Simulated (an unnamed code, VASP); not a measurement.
# One calculation of BaTiO3, two programs

Contents of INCAR:

```
PREC = Accurate
ENCUT = 520
EDIFF = 1E-6
ISMEAR = -1
SIGMA = 0.03
LREAL = False
LASPH = True
NELM = 80
ALGO = Normal
ISIF = 2
LWAVE = False
LCHARG = True
GGA = PS
LELF = True
LVHAR = True
NBANDS = 28
```

Contents of KPOINTS:

```
regular mesh
0
Gamma
  7 7 7
```

File POSCAR:

```
BaTiO3
1.0
    3.9998000000      0.0399980000      0.0399980000
    0.0399980000      3.9998000000      0.0399980000
    0.0401800000      0.0401800000      4.0180000000
Ba Ti O
1 1 3
Direct
    0.0000000000      0.0000000000      0.0000000000
    0.5000000000      0.5000000000      0.5000000000
    0.5000000000      0.5000000000      0.0000000000
    0.5000000000      0.0000000000      0.5000000000
    0.0000000000      0.5000000000      0.5000000000
```

Input for the unnamed code:

```yaml
crystal:
  lattice:
    - [3.9998, 0.039998, 0.039998]
    - [0.039998, 3.9998, 0.039998]
    - [0.04018, 0.04018, 4.018]
  atoms:
    - { symbol: Ba, position: [0.0, 0.0, 0.0] }
    - { symbol: Ti, position: [0.5, 0.5, 0.5] }
    - { symbol: O, position: [0.5, 0.5, 0.0] }
    - { symbol: O, position: [0.5, 0.0, 0.5] }
    - { symbol: O, position: [0.0, 0.5, 0.5] }
kpoints:
  mp_grid: { grid: [7, 7, 7] }
  band_path:
    path:
      - [0.0, 0.0, 0.0]
      - [0.4903402537, -0.4903402537, 0.0]
      - [-0.4903402537, -0.5096597463, 0.0]
      - [-0.5, -0.5, 0.0]
      - [0.0, 0.0, 0.0]
      - [-0.5, -0.5, -0.5]
      - [-0.4807242624, -0.5192757376, -0.5]
      - [0.4807242624, -0.4807242624, -0.5]
      - [0.0, 0.0, -0.5]
    npoints: 5
scf:
  occupations: { method: fermi_dirac, width: 0.03 }
hamiltonian:
  xc: pbesol
  pseudopotentials: { kind: all_electron, lapw: { basis_error: 0.001 } }
output:
  forces: true
  stress: true
  eigenvalues: true
```

Change from the starting cell: equal xy, yz and zx shear strains of +2 %.

Alike in both runs: task single point; functional PBEsol; k mesh 7 × 7 × 7; occupations fermi-dirac, width 0.03 eV; no spin polarisation.

|  | VASP | unnamed code |
| --- | --- | --- |
| version | VASP 6.6.1 | unnamed code |
| potentials or method | VASP PAW PBE potentials, release 64 (Ba_sv, Ti_sv, O), cutoff 520 eV | all-electron LAPW, scalar-relativistic |

|  | VASP | unnamed code | unnamed code less VASP |
| --- | --- | --- | --- |
| gap on the k mesh at the Fermi level (eV) | 1.69 | 1.75 | +0.061 |
| pressure (GPa) | -2.6 | -4.5 | -1.82 |
| traceless stress, the component that is largest in VASP (GPa) | -2.45 | -2.38 | +0.078 |

VASP's potentials were made for PBE, not for PBEsol. The unnamed code ran all-electron here, and VASP with PAW potentials.

Spin-orbit coupling is off throughout.

Cost of the runs:

- unnamed code: 76 s of wall time on 2 threads of an Intel Xeon Platinum 8488C (Sapphire Rapids), started by `dft run input.yaml --threads 2 --pin off --max-ram 8192MiB --backend cpu --events-out ev --progress --plain --runs-dir out`.

Each run was timed once on a shared host, so it is rough. A time includes anything else that the run computed. The unnamed code was a development build. These times show the scale of the cost.
